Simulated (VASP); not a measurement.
# CdSe (P6_3mc) in VASP: single point with LDA

Aim: the single point of CdSe with LDA.

Everything below comes from runs of VASP 6.6.1. Logs are shortened: lines on timing, memory, paths and dates and some standing lists are left out, and cuts for length are marked.

### 1 The cell of the first run

Symmetry: P6_3mc, No. 186, hexagonal system. Conventional cell: a = 4.300 Å, b = 4.300 Å, c = 7.020 Å, α = 90.00°, β = 90.00°, γ = 120.00°. Within 3.4 Å of Cd (site symmetry 3m) lie 4 Se at 2.61 to 2.70 Å. Within 3.4 Å of Se (site symmetry 3m) lie 4 Cd at 2.61 to 2.70 Å.

### 2 Single point, LDA

Input file INCAR:

```
PREC = Accurate
ENCUT = 500
EDIFF = 1E-6
ISMEAR = 0
SIGMA = 0.01
LREAL = F
LASPH = T
NELM = 120
ALGO = Normal
ISIF = 2
LWAVE = F
LCHARG = F
GGA = CA
NBANDS = 26
GGA_COMPAT = F
```

Input file KPOINTS:

```
Automatic mesh
0
Gamma
  6 6 4
```

Input file POSCAR:

```
CdSe
1.0
    4.3000000000      0.0000000000      0.0000000000
   -2.1500000000      3.7239100000      0.0000000000
    0.0000000000      0.0000000000      7.0200000000
Cd Se
2 2
Direct
    0.3333333333      0.6666666667      0.0000000000
    0.6666666667      0.3333333333      0.5000000000
    0.3333333333      0.6666666667      0.3850000000
    0.6666666667      0.3333333333      0.8850000000
```

Potentials or basis: VASP PAW LDA potentials, release 64 (Cd, Se).

Run with:

```
$ cat potpaw_LDA.64/Cd/POTCAR potpaw_LDA.64/Se/POTCAR > POTCAR
$ mpirun -np 1 vasp_std > vasp.out
```

OUTCAR:

```text
PREC = Accurate
   ENCUT = 500
   EDIFF = 1E-6
   ISMEAR = 0
   LREAL = F
   LASPH = T
   NELM = 120
   ISIF = 2
   GGA = CA

 ion  position               nearest neighbor table
   1  0.333  0.667  0.000-   4 2.61   4 2.61   4 2.61   3 2.70
   2  0.667  0.333  0.500-   3 2.61   3 2.61   3 2.61   4 2.70
   3  0.333  0.667  0.385-   2 2.61   2 2.61   2 2.61   1 2.70
   4  0.667  0.333  0.885-   1 2.61   1 2.61   1 2.61   2 2.70

  LATTYP: Found a hexagonal cell.
 ALAT       =     4.3000000000
 C/A-ratio  =     1.6325581395

  Lattice vectors:

 A1 = (   4.3000000000,   0.0000000000,   0.0000000000)
 A2 = (  -2.1500000000,   3.7239100000,   0.0000000000)
 A3 = (   0.0000000000,   0.0000000000,   7.0200000000)

Analysis of symmetry for initial positions (statically):
=====================================================================
 Subroutine PRICEL returns:
 Original cell was already a primitive cell.

 Routine SETGRP: Setting up the symmetry group for a
 hexagonal supercell.

 Subroutine GETGRP returns: Found 12 space group operations
 (whereof  6 operations were pure point group operations)
 out of a pool of 24 trial point group operations.

The static configuration has the point symmetry C_3v.
 The point group associated with its full space group is C_6v.

Analysis of symmetry for dynamics (positions and initial velocities):
=====================================================================
 Subroutine PRICEL returns:
 Original cell was already a primitive cell.

 Routine SETGRP: Setting up the symmetry group for a
 hexagonal supercell.

 Subroutine GETGRP returns: Found 12 space group operations
 (whereof  6 operations were pure point group operations)
 out of a pool of 24 trial point group operations.

The dynamic configuration has the point symmetry C_3v.
 The point group associated with its full space group is C_6v.

 Subroutine INISYM returns: Found 12 space group operations
 (whereof  6 operations are pure point group operations),
 and found     1 'primitive' translations

----------------------------------------------------------------------------------------

                                     Primitive cell

  volume of cell :     112.4099

  direct lattice vectors                    reciprocal lattice vectors
     4.300000000  0.000000000  0.000000000     0.232558140  0.134267477  0.000000000
[... 84 lines left out ...]
   ENCUT  =  500.0 eV  36.75 Ry    6.06 a.u.   7.84  7.84 12.80*2*pi/ulx,y,z
   NELM   =    120;   NELMIN=  2; NELMDL= -5     # of ELM steps
   EDIFF  = 0.1E-05   stopping-criterion for ELM
   LREAL  =      F    real-space projection
   EDIFFG = 0.1E-04   stopping-criterion for IOM
   NSW    =      0    number of steps for IOM
   IBRION =     -1    ionic relax: 0-MD 1-quasi-New 2-CG
   NFREE  =      0    steps in history (QN), initial steepest desc. (CG)
   ISIF   =      2    stress and relaxation
   ISYM   =      2    0-nonsym 1-usesym 2-fastsym
   POTIM  = 0.5000    time-step for ionic-motion
   TEBEG  =    0.0;   TEEND  =   0.0 temperature during run
   PSTRESS=    0.0 pullay stress
   NELECT =      36.0000    total number of electrons
   NUPDOWN=      -1.0000    fix difference up-down
   EMIN   =  10.00;   EMAX   =-10.00  energy-range for DOS
   EFERMI =   0.00;   METHOD = LEGACY
   ISMEAR =     0;   SIGMA  =   0.01  broadening in eV -4-tet -1-fermi 0-gaus
   EFERMI_NEDOS =   21; number of points for ismear=-14 and -15
   IALGO  =     38    algorithm
   IMIX   =      4    mixing-type and parameters
     AMIX     =   0.40;   BMIX     =  1.00
     AMIX_MAG =   1.60;   BMIX_MAG =  1.00
  volume/ion in A,a.u.               =      28.10       189.64
  Fermi-wavevector in a.u.,A,eV,Ry     =   1.120059  2.116604 17.068935  1.254531
  Thomas-Fermi vector in A             =   2.256702
   LORBIT       =      0    0 simple, 1 ext, 2 COOP (PROOUT), +10 PAW based schemes
   GGA     = CA    functional components
   LHFCALC =     F    Hartree Fock is set to
   AEXX    =    0.0000 exact exchange contribution
   IVDW    =     0    specifies the selected vdW correction
   LEPSILON=     F    determine dielectric tensor
   LRPA    =     F    only Hartree local field effects (RPA)
 non-spin polarized calculation
 Gauss-broadening in eV      SIGMA  =   0.01
  energy-cutoff  :      500.00
  volume of cell :      112.41
 maximum number of plane-waves:      2868
 NGX is ok and might be reduce to    32

 number of electron      35.9999998 magnetization

 Free energy of the ion-electron system (eV)
  ---------------------------------------------------
  ext. energy  EPLUGINS =         0.00000000
  ---------------------------------------------------
  free energy    TOTEN  =       -13.48155013 eV

  energy without entropy =      -13.48155013  energy(sigma->0) =      -13.48155013

 E-fermi :   0.8962     XC(G=0):  -9.2869

 val. band max:        0.8067030564   @ k =   0.0000   0.0000   0.0000
 cond. band min:       1.2655090954   @ k =   0.0000   0.0000   0.0000
 fundamental gap:      0.4588060390
 Fermi energy:         0.8961953575

 k-point     1 :       0.0000    0.0000    0.0000
  band No.  band energies     occupation
      1     -11.8383      2.00000
      2     -11.4652      2.00000
      3      -7.1478      2.00000
      4      -7.1478      2.00000
      5      -7.0923      2.00000
      6      -7.0923      2.00000
[... 598 lines left out ...]
     25       9.4042      0.00000
     26       9.4043      0.00000

------------------------ aborting loop because EDIFF is reached ----------------------------------------

  FORCE on cell =-STRESS in cart. coord.  units (eV):
  Direction    XX          YY          ZZ          XY          YZ          ZX
  --------------------------------------------------------------------------------------
  -------------------------------------------------------------------------------------
  Total       -0.5589305     -0.5589307     -1.7642516      0.0000000      0.0000000      0.0000000
  in kB       -7.9664285     -7.9664317    -25.1458515      0.0000000      0.0000000      0.0000000
  external PRESSURE =     -13.6929039 kB  Pullay stress =       0.0000000 kB

 VOLUME and BASIS-vectors are now :
 -----------------------------------------------------------------------------
  energy-cutoff  :      500.00
  volume of cell :      112.41
      direct lattice vectors                 reciprocal lattice vectors
     4.300000000  0.000000000  0.000000000     0.232558140  0.134267477  0.000000000
    -2.150000000  3.723910000  0.000000000     0.000000000  0.268534954  0.000000000
     0.000000000  0.000000000  7.020000000     0.000000000  0.000000000  0.142450142

 POSITION                                       TOTAL-FORCE (eV/Angst)
 -----------------------------------------------------------------------------------
     -0.00000      2.48261      0.00000        -0.000000      0.000000      0.266567
      2.15000      1.24130      3.51000         0.000000     -0.000000      0.266567
     -0.00000      2.48261      2.70270         0.000000      0.000000     -0.266567
      2.15000      1.24130      6.21270        -0.000000      0.000000     -0.266567
 -----------------------------------------------------------------------------------
    total drift:                               -0.000000      0.000000      0.000132

  FREE ENERGIE OF THE ION-ELECTRON SYSTEM (eV)
  ---------------------------------------------------
  free  energy   TOTEN  =       -13.4815501252 eV

  energy  without entropy=      -13.4815501252  energy(sigma->0) =      -13.48155013
```

stdout:

```text
POSCAR found type information on POSCAR CdSe
 POSCAR found :  2 types and       4 ions
 scaLAPACK will be used
 LDA part: xc-table for (Slater(with rela. corr.)+CA(PZ))
 , standard interpolation
 POSCAR, INCAR and KPOINTS ok, starting setup
 FFT: planning ... GRIDC
 FFT: planning ... GRID_SOFT
 FFT: planning ... GRID
 WAVECAR not read
 entering main loop
```

Wall time 51 s (1 thread of Intel Xeon 8481C, shared host); peak memory 0.21 GiB.

What came out:

```yaml
Free_energy: -13.4816 eV
Pressure: -1.4 GPa
Largest_force: 0.267 eV/Å
Band_gap_on_the_k_mesh: 0.46 eV
```

Forces on the atoms (eV/Å):
```
Cd   0.000  0.000  0.267
Cd   0.000  0.000  0.267
Se   0.000  0.000 -0.267
Se   0.000  0.000 -0.267
```

Caveat: semilocal functionals underestimate gaps, and a narrow one can read as zero.
